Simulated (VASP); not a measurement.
MoS2, 3 atoms in the cell. The cell holds a slab with vacuum, 3 atoms: a = 3.205 Å, b = 3.205 Å, c = 24.520 Å, α = 90.00°, β = 90.00°, γ = 120.00°. 

```yaml
Program: VASP 6.6.1
Task: single point
Functional: r2SCAN
Dispersion: rVV10
Potentials_or_basis: VASP PAW PBE potentials, release 64 (S, Mo_sv)
Cutoff: 440 eV
k_mesh: 12 × 12 × 1
Occupations: gaussian, width 0.04 eV
Spin: no spin polarisation
Dipole_correction: yes
Further_INCAR_settings: ALGO = Normal; EDIFF = 1e-06; NBANDS = 20
```

Potentials or basis: VASP PAW PBE potentials, release 64 (S, Mo_sv).

Run with:

```bash
$ cat potpaw_PBE.64/S/POTCAR potpaw_PBE.64/Mo_sv/POTCAR > POTCAR
$ cp INCAR.step1 INCAR
$ mpirun -np 1 vasp_std > vasp.out
$ cp INCAR.step2 INCAR
$ mpirun -np 1 vasp_std > vasp.out
```

Hardware: 1 thread of Intel(R) Xeon(R) Platinum 8559C (Emerald Rapids), on a shared host.

Question: How long does it take, and how much memory?

Answer: Run time: 6.7 min on 1 thread of Intel(R) Xeon(R) Platinum 8559C (Emerald Rapids) (shared host), peak memory 0.68 GiB. Counts: k points 19.
